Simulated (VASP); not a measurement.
# ZrIn2Te2 (P3m1) in VASP: single point with PBE

Aim: the single point of ZrIn2Te2 with PBE.

Program: VASP 6.6.1. These are calculated values, not measurements. Logs are shortened: lines on timing, memory, paths and dates and some standing lists are left out, and cuts for length are marked.

### Step 1. The cell of the first run

It takes space group P3m1 (No. 156, trigonal). The conventional cell has a = 4.112 Å, b = 4.112 Å, c = 10.141 Å, α = 90.00°, β = 90.00°, γ = 120.00°. Zr (site symmetry 3m) has 4 Te at 2.96 to 3.60 Å and 3 In at 3.03 Å within 3.9 Å. Within 3.9 Å of In (site symmetry 3m) lie 4 Te at 2.93 to 3.65 Å and 3 Zr at 3.03 Å. Within 4.4 Å of In (site symmetry 3m) lie 6 Te at 3.35 to 3.38 Å and 6 In at 4.11 Å. Within 3.9 Å of Te (site symmetry 3m) lie 6 In at 2.93 to 3.35 Å and 1 Zr at 3.60 Å. Te (site symmetry 3m) has 3 Zr at 2.96 Å and 4 In at 3.38 to 3.65 Å within 3.9 Å.

The cell was generated, and may not be a known phase.

### Step 2. Single point, PBE

INCAR reads:

```
PREC     = Accurate       # precision mode
ENCUT    = 500            # plane-wave cutoff, eV
EDIFF    = 1E-6           # SCF threshold, eV
ISMEAR   = 0              # smearing method
SIGMA    = 0.2            # smearing width, eV
LREAL    = False          # projectors in reciprocal space
LASPH    = True           # aspherical terms in the spheres
NELM     = 120            # most SCF steps
ALGO     = Normal         # electronic algorithm
ISIF     = 2              # what is computed and relaxed
LWAVE    = False          # write WAVECAR
LCHARG   = False          # write CHGCAR
GGA      = PE             # functional
NBANDS   = 33             # bands
GGA_COMPAT= False
```

KPOINTS reads:

```
regular mesh
0
Gamma
  4 4 2
```

POSCAR reads:

```
ZrIn2Te2
1.0
    4.1118269354      0.0000000000      0.0000000000
   -2.0559134677      3.5609465820      0.0000000000
    0.0000000000      0.0000000000     10.1406723674
Zr In Te
1 2 2
Direct
    0.0000000000      0.0000000000      0.5908309446
    0.3333333333      0.6666666667      0.4050643428
    0.6666666667      0.3333333333      0.0026334112
    0.0000000000      0.0000000000      0.2362370285
    0.3333333333      0.6666666667      0.7652332928
```

Potentials or basis: VASP PAW PBE potentials, release 64 (Zr_sv, In_d, Te).

On the command line:

```console
cat potpaw_PBE.64/Zr_sv/POTCAR potpaw_PBE.64/In_d/POTCAR potpaw_PBE.64/Te/POTCAR > POTCAR
mpirun -np 1 vasp_std > vasp.out
```

OUTCAR:

```text
PREC = Accurate
   ENCUT = 500
   EDIFF = 1E-6
   ISMEAR = 0
   LREAL = False
   LASPH = True
   NELM = 120
   ISIF = 2
   GGA = PE

 ion  position               nearest neighbor table
   1  0.000  0.000  0.591-   5 2.96   5 2.96   5 2.96   2 3.03   2 3.03   2 3.03   4 3.60
   2  0.333  0.667  0.405-   4 2.93   4 2.93   4 2.93   1 3.03   1 3.03   1 3.03   5 3.65
   3  0.667  0.333  0.003-   4 3.35   4 3.35   4 3.35   5 3.38   5 3.38   5 3.38
   4  0.000  0.000  0.236-   2 2.93   2 2.93   2 2.93   3 3.35   3 3.35   3 3.35   1 3.60
   5  0.333  0.667  0.765-   1 2.96   1 2.96   1 2.96   3 3.38   3 3.38   3 3.38   2 3.65

  LATTYP: Found a hexagonal cell.
 ALAT       =     4.1118269354
 C/A-ratio  =     2.4662206184

  Lattice vectors:

 A1 = (   4.1118269354,   0.0000000000,   0.0000000000)
 A2 = (  -2.0559134677,   3.5609465820,   0.0000000000)
 A3 = (   0.0000000000,   0.0000000000,  10.1406723674)

Analysis of symmetry for initial positions (statically):
=====================================================================
 Subroutine PRICEL returns:
 Original cell was already a primitive cell.

 Routine SETGRP: Setting up the symmetry group for a
 hexagonal supercell.

 Subroutine GETGRP returns: Found  6 space group operations
 (whereof  6 operations were pure point group operations)
 out of a pool of 24 trial point group operations.

The static configuration has the point symmetry C_3v.

Analysis of symmetry for dynamics (positions and initial velocities):
=====================================================================
 Subroutine PRICEL returns:
 Original cell was already a primitive cell.

 Routine SETGRP: Setting up the symmetry group for a
 hexagonal supercell.

 Subroutine GETGRP returns: Found  6 space group operations
 (whereof  6 operations were pure point group operations)
 out of a pool of 24 trial point group operations.

The dynamic configuration has the point symmetry C_3v.

 Subroutine INISYM returns: Found  6 space group operations
 (whereof  6 operations are pure point group operations),
 and found     1 'primitive' translations

----------------------------------------------------------------------------------------

                                     Primitive cell

  volume of cell :     148.4797

  direct lattice vectors                    reciprocal lattice vectors
     4.111826935  0.000000000  0.000000000     0.243200897  0.140412103  0.000000000
    -2.055913468  3.560946582  0.000000000     0.000000000  0.280824207  0.000000000
     0.000000000  0.000000000 10.140672367     0.000000000  0.000000000  0.098612791

  length of vectors
     4.111826935  4.111826935 10.140672367     0.280824207  0.280824207  0.098612791

  position of ions in fractional coordinates (direct lattice)
     0.000000000  0.000000000  0.590830945
     0.333333333  0.666666667  0.405064343
     0.666666667  0.333333333  0.002633411
     0.000000000  0.000000000  0.236237028
     0.333333333  0.666666667  0.765233293

  ion indices of the primitive-cell ions
   primitive index   ion index
                 1           1
                 2           2
                 3           3
                 4           4
                 5           5

----------------------------------------------------------------------------------------

 KPOINTS: regular mesh

Automatic generation of k-mesh.
 Grid dimensions read from file:
 generate k-points for:    4    4    2

 Generating k-lattice:

  Cartesian coordinates                     Fractional coordinates (reciprocal lattice)
     0.060800224  0.035103026  0.000000000     0.250000000  0.000000000  0.000000000
     0.000000000  0.070206052  0.000000000     0.000000000  0.250000000  0.000000000
     0.000000000  0.000000000  0.049306395     0.000000000  0.000000000  0.500000000

  Length of vectors
     0.070206052  0.070206052  0.049306395

  Shift w.r.t. Gamma in fractional coordinates (k-lattice)
     0.000000000  0.000000000  0.000000000

 Subroutine IBZKPT returns following result:
 ===========================================

 Found      8 irreducible k-points:

 Following reciprocal coordinates:
            Coordinates               Weight
  0.000000  0.000000  0.000000      1.000000
  0.250000  0.000000  0.000000      6.000000
  0.500000  0.000000  0.000000      3.000000
  0.250000  0.250000  0.000000      6.000000
  0.000000  0.000000  0.500000      1.000000
  0.250000  0.000000  0.500000      6.000000
  0.500000  0.000000  0.500000      3.000000
  0.250000  0.250000  0.500000      6.000000
   k-points           NKPTS =      8   k-points in BZ     NKDIM =      8   number of bands    NBANDS=     33
   number of dos      NEDOS =    301   number of ions     NIONS =      5
   total plane-waves  NPLWV =  72000
   dimension x,y,z NGX =    30 NGY =   30 NGZ =   80
   dimension x,y,z NGXF=    60 NGYF=   60 NGZF=  160
   ions per type =               1   2   2
   NGX,Y,Z   is equivalent  to a cutoff of  12.13, 12.13, 13.12 a.u.
   NGXF,Y,Z  is equivalent  to a cutoff of  24.26, 24.26, 26.23 a.u.
 SYSTEM =  unknown system
   PREC   = accura    normal or accurate (medium, high low for compatibility)
   ISTART =      0    job   : 0-new  1-cont  2-samecut
   ICHARG =      2    charge: 1-file 2-atom 10-const
   ISPIN  =      1    spin polarized calculation?
   LNONCOLLINEAR =      F non collinear calculations
   LSORBIT =      F    spin-orbit coupling
   LASPH  =      T    aspherical Exc in radial PAW
   ENCUT  =  500.0 eV  36.75 Ry    6.06 a.u.   7.50  7.50 18.49*2*pi/ulx,y,z
   NELM   =    120;   NELMIN=  2; NELMDL= -5     # of ELM steps
   EDIFF  = 0.1E-05   stopping-criterion for ELM
   LREAL  =      F    real-space projection
   EDIFFG = 0.1E-04   stopping-criterion for IOM
   NSW    =      0    number of steps for IOM
   IBRION =     -1    ionic relax: 0-MD 1-quasi-New 2-CG
   NFREE  =      0    steps in history (QN), initial steepest desc. (CG)
   ISIF   =      2    stress and relaxation
   ISYM   =      2    0-nonsym 1-usesym 2-fastsym
   POTIM  = 0.5000    time-step for ionic-motion
   TEBEG  =    0.0;   TEEND  =   0.0 temperature during run
   PSTRESS=    0.0 pullay stress
   NELECT =      50.0000    total number of electrons
   NUPDOWN=      -1.0000    fix difference up-down
   EMIN   =  10.00;   EMAX   =-10.00  energy-range for DOS
   EFERMI =   0.00;   METHOD = LEGACY
   ISMEAR =     0;   SIGMA  =   0.20  broadening in eV -4-tet -1-fermi 0-gaus
   EFERMI_NEDOS =   21; number of points for ismear=-14 and -15
   IALGO  =     38    algorithm
   IMIX   =      4    mixing-type and parameters
     AMIX     =   0.40;   BMIX     =  1.00
     AMIX_MAG =   1.60;   BMIX_MAG =  1.00
  volume/ion in A,a.u.               =      29.70       200.40
  Fermi-wavevector in a.u.,A,eV,Ry     =   1.138962  2.152326 17.649939  1.297234
  Thomas-Fermi vector in A             =   2.275666
   LORBIT       =      0    0 simple, 1 ext, 2 COOP (PROOUT), +10 PAW based schemes
   GGA     = PE    functional components
   LHFCALC =     F    Hartree Fock is set to
   AEXX    =    0.0000 exact exchange contribution
   IVDW    =     0    specifies the selected vdW correction
   LEPSILON=     F    determine dielectric tensor
   LRPA    =     F    only Hartree local field effects (RPA)
 non-spin polarized calculation
 Gauss-broadening in eV      SIGMA  =   0.20
  energy-cutoff  :      500.00
  volume of cell :      148.48
 maximum number of plane-waves:      3798
 NGX is ok and might be reduce to    30

 number of electron      50.0000016 magnetization

 Free energy of the ion-electron system (eV)
  ---------------------------------------------------
  ext. energy  EPLUGINS =         0.00000000
  ---------------------------------------------------
  free energy    TOTEN  =       -21.26958475 eV

  energy without entropy =      -21.23077176  energy(sigma->0) =      -21.25017825

 E-fermi :   7.0692     XC(G=0):  -9.6482

 val. band max:        6.7610135483   @ k =   0.2500   0.0000   0.0000
 cond. band min:       7.0758857561   @ k =   0.5000   0.0000   0.0000
 fundamental gap:      0.3148722078
 Fermi energy:         7.0691841192

 k-point     1 :       0.0000    0.0000    0.0000
  band No.  band energies     occupation
      1     -42.7730      2.00000
      2     -20.8530      2.00000
      3     -20.7351      2.00000
      4     -20.7351      2.00000
      5      -7.9087      2.00000
      6      -7.9087      2.00000
[... 25 lines left out ...]
     32      10.8506      0.00000
     33      10.8506      0.00000

 k-point     2 :       0.2500    0.0000    0.0000
  band No.  band energies     occupation
      1     -42.7712      2.00000
      2     -20.8470      2.00000
      3     -20.7680      2.00000
      4     -20.7429      2.00000
      5      -7.9291      2.00000
      6      -7.9043      2.00000
[... 25 lines left out ...]
     32      10.5071      0.00000
     33      10.9362      0.00000

 k-point     3 :       0.5000    0.0000    0.0000
  band No.  band energies     occupation
      1     -42.7695      2.00000
      2     -20.8407      2.00000
      3     -20.8007      2.00000
      4     -20.7506      2.00000
      5      -7.9747      2.00000
      6      -7.9232      2.00000
[... 25 lines left out ...]
     32       9.6778      0.00000
     33      10.3182      0.00000

 k-point     4 :       0.2500    0.2500    0.0000
  band No.  band energies     occupation
      1     -42.7695      2.00000
      2     -20.8407      2.00000
      3     -20.7889      2.00000
      4     -20.7626      2.00000
      5      -7.9611      2.00000
      6      -7.9085      2.00000
[... 25 lines left out ...]
     32      10.0834      0.00000
     33      11.0726      0.00000

 k-point     5 :       0.0000    0.0000    0.5000
  band No.  band energies     occupation
      1     -42.7730      2.00000
      2     -20.8530      2.00000
      3     -20.7351      2.00000
      4     -20.7351      2.00000
      5      -7.9087      2.00000
      6      -7.9087      2.00000
[... 25 lines left out ...]
     32      10.7069      0.00000
     33      10.7069      0.00000

 k-point     6 :       0.2500    0.0000    0.5000
  band No.  band energies     occupation
      1     -42.7712      2.00000
      2     -20.8470      2.00000
      3     -20.7680      2.00000
      4     -20.7429      2.00000
      5      -7.9288      2.00000
      6      -7.9043      2.00000
[... 25 lines left out ...]
     32      10.5582      0.00000
     33      10.8873      0.00000

 k-point     7 :       0.5000    0.0000    0.5000
  band No.  band energies     occupation
      1     -42.7695      2.00000
      2     -20.8407      2.00000
      3     -20.8007      2.00000
      4     -20.7506      2.00000
      5      -7.9732      2.00000
      6      -7.9241      2.00000
[... 25 lines left out ...]
     32      10.4138      0.00000
     33      10.6097      0.00000

 k-point     8 :       0.2500    0.2500    0.5000
  band No.  band energies     occupation
      1     -42.7695      2.00000
      2     -20.8407      2.00000
      3     -20.7889      2.00000
      4     -20.7626      2.00000
      5      -7.9606      2.00000
      6      -7.9093      2.00000
[... 25 lines left out ...]
     32       9.9075      0.00000
     33      10.3557      0.00000

------------------------ aborting loop because EDIFF is reached ----------------------------------------

  FORCE on cell =-STRESS in cart. coord.  units (eV):
  Direction    XX          YY          ZZ          XY          YZ          ZX
  --------------------------------------------------------------------------------------
  -------------------------------------------------------------------------------------
  Total        0.0082236      0.0082236      0.4794877     -0.0000000      0.0000000      0.0000000
  in kB        0.0887371      0.0887371      5.1739353     -0.0000000      0.0000000      0.0000000
  external PRESSURE =       1.7838032 kB  Pullay stress =       0.0000000 kB

 VOLUME and BASIS-vectors are now :
 -----------------------------------------------------------------------------
  energy-cutoff  :      500.00
  volume of cell :      148.48
      direct lattice vectors                 reciprocal lattice vectors
     4.111826935  0.000000000  0.000000000     0.243200897  0.140412103  0.000000000
    -2.055913468  3.560946582  0.000000000     0.000000000  0.280824207  0.000000000
     0.000000000  0.000000000 10.140672367     0.000000000  0.000000000  0.098612791

 POSITION                                       TOTAL-FORCE (eV/Angst)
 -----------------------------------------------------------------------------------
      0.00000      0.00000      5.99142         0.000000      0.000000     -0.049709
     -0.00000      2.37396      4.10762        -0.000000     -0.000000     -0.010275
      2.05591      1.18698      0.02670         0.000000     -0.000000      0.013506
      0.00000      0.00000      2.39560         0.000000     -0.000000     -0.020877
     -0.00000      2.37396      7.75998         0.000000     -0.000000      0.067355
 -----------------------------------------------------------------------------------
    total drift:                                0.000000      0.000000      0.000211

  FREE ENERGIE OF THE ION-ELECTRON SYSTEM (eV)
  ---------------------------------------------------
  free  energy   TOTEN  =       -21.2695847461 eV

  energy  without entropy=      -21.2307717571  energy(sigma->0) =      -21.25017825
```

Run time: 64 s. Hardware: 1 thread of Intel Xeon (Emerald Rapids), shared host; peak memory 0.26 GiB.

Results:

```
Free energy            : -21.2696 eV
Pressure               : 0.2 GPa
Largest force          : 0.067 eV/Å
Band gap on the k mesh : zero (bands 25 and 26 overlap by 0.19 eV)
```

Forces in eV/Å, atoms in the order of the input:
```
Zr   0.000  0.000 -0.050
In   0.000  0.000 -0.010
In   0.000  0.000  0.014
Te   0.000  0.000 -0.021
Te   0.000  0.000  0.067
```

Stress tensor (GPa, compression positive):
```
0.01 0.00 0.00
0.00 0.01 0.00
0.00 0.00 0.52
```

Caveat: the k points lie up to 0.44 Å⁻¹ apart; spin-orbit coupling is left out, which moves the levels of the heavy elements.

The gap in the log of VASP goes by the Fermi energy; the results here count the filled bands.